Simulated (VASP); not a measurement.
H3C2N: single point with PBE+D3(BJ)

System: H3C2N.

```xyz
36
Lattice="8.0517 0.0000 0.0000 0.0000 8.0517 0.0000 0.0000 0.0000 8.0517" Properties=species:S:1:pos:R:3 pbc="T T T"
C     5.0544    5.8553    1.4514
C     5.4625    4.1706    2.2046
C     2.4027    2.2832    8.0010
C     2.9733   -0.0802    7.5395
C     5.8528    3.0378    6.0439
C     6.7420    2.0198    6.7245
C     0.5070    2.6948    3.1119
C     1.9122    2.4599    4.3765
C     4.9601   -1.5612    3.8036
C     3.9167    0.6595    4.1609
C     2.0527    5.2499    6.8341
C     1.5934    5.3346    4.2507
N     2.4158    4.7978    3.2710
N     2.3918   -0.3836    9.6686
N     7.5509    4.0146    7.1803
N     4.6907    2.2237    4.5658
N     3.9418   -0.0754    6.5235
N     0.0864    5.8454    5.9723
H     5.9010    9.1412   -0.0599
H     6.3432    3.5459    1.2057
H     5.3880    9.4882    0.7295
H     3.0668    2.8358   12.5574
H    -8.0742    8.0226    5.0786
H    -0.0829    1.7219   11.5321
H     6.6701    8.8011    8.3522
H     0.8057    4.6465   12.0826
H    10.2139   -1.6822    9.0243
H     2.4177    2.6362    1.2229
H     1.8262    0.8280    4.8384
H     3.3830    9.8031    4.3088
H     2.7670    0.7743    3.9015
H     9.3809    1.3949    5.5063
H     2.8021    1.2004    2.8505
H    -1.4275    2.7564    9.6479
H     0.2101    1.3747   10.6751
H     6.0577    2.3529    7.5520
```

```
Program                : VASP 6.6.1
Task                   : single point
Functional             : PBE
Dispersion             : D3(BJ)
Potentials or basis    : VASP PAW PBE potentials, release 64 (C, N, H)
Cutoff                 : 520 eV
k mesh                 : 1 × 1 × 1
Occupations            : fermi-dirac, width 0.05 eV
Spin                   : no spin polarisation
Dipole correction      : no
Further INCAR settings : LREAL = Auto; ALGO = Normal; EDIFF = 1e-06; NBANDS = 72
```

- Pressure: -12.7 GPa
- Largest force: 10.634 eV/Å
- Dispersion energy per atom: -0.066 eV

Forces in eV/Å, atoms in the order of the input:
```
C    1.131 -3.981  3.439
C   -1.469  4.478 -0.945
C   -0.141  0.462  2.407
C    6.585  0.775 -5.007
C    2.732 -3.539  1.200
C   -1.504  4.984 -2.954
C    2.989 -1.209  1.771
C   -4.471 -0.765 -2.624
C   -0.801  0.217 -1.977
C    2.645  0.571 -0.367
C   -3.549  0.918 -0.979
C    5.417 -3.212 -6.042
N   -3.472  4.352  6.250
N    0.068 -2.688 -4.273
N    0.536  0.505 -1.543
N   -1.975 -2.660 -1.625
N   -7.232 -0.371  7.788
N    2.850 -2.412  1.965
H   -0.615 -0.807  1.521
H    0.507 -0.576  0.221
H    0.409 -0.661 -0.160
H   -1.081  0.692  0.428
H    0.566 -0.184  0.347
H   -0.919 -0.063  1.704
H   -0.320 -0.134 -0.254
H   -2.139 -0.612  0.342
H    0.511  3.366  1.894
H    0.054 -1.032 -2.685
H   -1.101  1.109  1.275
H    1.660  1.439  1.148
H    0.028 -1.433 -0.026
H    0.592 -0.026 -1.381
H    0.878 -0.373 -0.555
H   -0.363  1.170 -0.534
H    1.266  0.772 -0.293
H   -0.274  0.930  0.523
```

Stress tensor (GPa, compression positive):
```
-11.59   1.09  -0.22
  1.09 -13.51  -1.43
 -0.22  -1.43 -13.09
```

Levels at points of the mesh, in eV from the Fermi level:
```
           k point  band 44  band 45  band 46  band 47  band 48  band 49  band 50  band 51  band 52  band 53
(0.00, 0.00, 0.00)    -0.55    -0.35    -0.22    -0.18    -0.02     0.03     0.13     0.28     0.39     0.43
```

Wall time 3.5 min on 1 thread of Intel Xeon 8481C (shared host), peak memory 0.47 GiB.

Caveat: the k points lie up to 0.78 Å⁻¹ apart.
